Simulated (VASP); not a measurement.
Ga2PdS2, 5 atoms in the cell. It takes space group Amm2 (No. 38, orthorhombic). Conventional cell: a = 4.275 Å, b = 7.673 Å, c = 6.513 Å, α = 90.00°, β = 90.00°, γ = 90.00°. Within 3.2 Å of Ga (site symmetry m) lie 4 S at 2.45 to 2.78 Å and 2 Pd at 2.57 to 2.61 Å and 1 Ga at 3.07 Å. Within 3.3 Å of Pd (site symmetry mm2) lie 3 S at 2.47 to 2.49 Å and 4 Ga at 2.57 to 2.61 Å. S (site symmetry mm2) has 2 Pd at 2.47 Å and 4 Ga at 2.78 Å within 3.3 Å. S (site symmetry mm2) has 4 Ga at 2.45 to 2.67 Å and 1 Pd at 2.49 Å within 3.2 Å. The cell was generated, and may not be a known phase.

```yaml
Program: VASP 6.6.1
Task: single point
Functional: PBE
Potentials_or_basis: VASP PAW PBE potentials, release 64 (Ga_d, Pd, S)
Cutoff: 500 eV
k_mesh: 4 × 4 × 4
Occupations: gaussian, width 0.1 eV
Spin: no spin polarisation
Dipole_correction: no
Further_INCAR_settings: ALGO = Normal; EDIFF = 1e-06; NBANDS = 32
```

Potentials or basis: VASP PAW PBE potentials, release 64 (Ga_d, Pd, S).

Run with:

```bash
$ cat potpaw_PBE.64/Ga_d/POTCAR potpaw_PBE.64/Pd/POTCAR potpaw_PBE.64/S/POTCAR > POTCAR
$ mpirun -np 1 vasp_std > vasp.out
```

Hardware: 1 thread of Intel Xeon 8481C, with other jobs on the host.

Problem. How long does it take, and how much memory?

Solution. Run time: 47 s on 1 thread of Intel Xeon 8481C, on a shared host, peak memory 0.25 GiB. Counts: scf iterations 15, k points 21.
